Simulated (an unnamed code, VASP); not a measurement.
## Two plane-wave programs on TaSi2

Contents of INCAR:

```
PREC = Accurate
ENCUT = 600
EDIFF = 1E-7
ISMEAR = -1
SIGMA = 0.05
LREAL = False
LASPH = True
NELM = 80
ALGO = Normal
ISIF = 3
LWAVE = False
LCHARG = False
GGA = RE
IVDW = 13
IBRION = 2
NSW = 60
EDIFFG = -0.01
```

KPOINTS

```
regular mesh
0
Gamma
  7 7 4
```

The input POSCAR:

```
TaSi2
1.0
    4.7839000000      0.0000000000      0.0000000000
   -2.3919500000      4.1429789292      0.0000000000
    0.0000000000      0.0000000000      6.5700000000
Ta Si
3 6
Direct
    0.0000000000      0.5000000000      0.3333333333
    0.5000000000      0.5000000000      0.6666666667
    0.5000000000      0.0000000000      0.0000000000
    0.3179400000      0.1589700000      0.3333333333
    0.1589700000      0.8410300000      0.6666666667
    0.8410300000      0.6820600000      0.0000000000
    0.6820600000      0.8410300000      0.3333333333
    0.8410300000      0.1589700000      0.6666666667
    0.1589700000      0.3179400000      0.0000000000
```

input.yaml

```yaml
crystal:
  lattice:
    - [4.7839, 0.0, 0.0]
    - [-2.39195, 4.1429789292, 0.0]
    - [0.0, 0.0, 6.57]
  atoms:
    - { symbol: Ta, position: [0.0, 0.5, 0.3333333333] }
    - { symbol: Ta, position: [0.5, 0.5, 0.6666666667] }
    - { symbol: Ta, position: [0.5, 0.0, 0.0] }
    - { symbol: Si, position: [0.31794, 0.15897, 0.3333333333] }
    - { symbol: Si, position: [0.15897, 0.84103, 0.6666666667] }
    - { symbol: Si, position: [0.84103, 0.68206, 0.0] }
    - { symbol: Si, position: [0.68206, 0.84103, 0.3333333333] }
    - { symbol: Si, position: [0.84103, 0.15897, 0.6666666667] }
    - { symbol: Si, position: [0.15897, 0.31794, 0.0] }
hamiltonian:
  xc: revpbe
  pseudopotentials: { kind: paw }
  dispersion: d4
kpoints:
  mp_grid: { grid: [7, 7, 4] }
scf:
  occupations: { method: fermi_dirac, width: 0.05 }
output:
  forces: true
  stress: true
  eigenvalues: true
  write_density: true
  write_potential: true
  elf: true
  volumetric_format: npy
relax:
  f_tol: 0.01
  max_steps: 40
  cell: { stress_tol: 0.05 }
```

Alike in both runs: task relaxation of cell and atoms; functional revPBE; dispersion D4; k mesh 7 × 7 × 4; occupations fermi-dirac, width 0.05 eV; no spin polarisation.

|  | VASP | unnamed code |
| --- | --- | --- |
| version | VASP 6.6.1 | unnamed code |
| potentials or method | VASP PAW PBE potentials, release 64 (Ta_pv, Si) | unnamed-code PAW |
| plane-wave cutoff (eV) | 600 | 420 |
| valence electrons in the cell | 57 | 63 |

|  | VASP | unnamed code | unnamed code less VASP |
| --- | --- | --- | --- |
| gap on the k mesh at the Fermi level, each at its own relaxed structure (eV) | none | none | - |
| relaxed volume (Å³/atom) | 14.22 | 14.23 | +0.007 |
| relaxed length of the cell vector where the two differ most in proportion (Å) | 4.747 | 4.748 | +0.0009 |

VASP's potentials were made for PBE, not for revPBE. A gap of «none» marks a metal or a gap that the smearing closes. VASP's potentials hold 57 valence electrons a cell and the unnamed code's 63, so a difference there can come from the potentials and not from the codes.

Neither program's run includes spin-orbit coupling. Noted on the unnamed code's run: the plane-wave basis is chosen anew once the cell has moved, so the energies of steps on either side of that aren't comparable.

Cost of the runs:

|  | VASP | unnamed code |
| --- | --- | --- |
| wall time | not given | 64 s |
| run on | 1 core | 4 threads |
| processor | AMD EPYC 9R45 (Zen 5) | Intel Xeon at 2.5 GHz (Skylake/Cascade Lake) |
| launch command | `mpirun -np 1 vasp_std > vasp.out` | `dft run input.yaml --threads 4 --pin off --max-ram 11264MiB --backend cpu --events-out ev --progress --plain --runs-dir out` |

Each run was timed once on a host shared with other jobs, which can slow it. The unnamed code's time covers its whole relaxation, of 5 steps. The unnamed code was a development build.
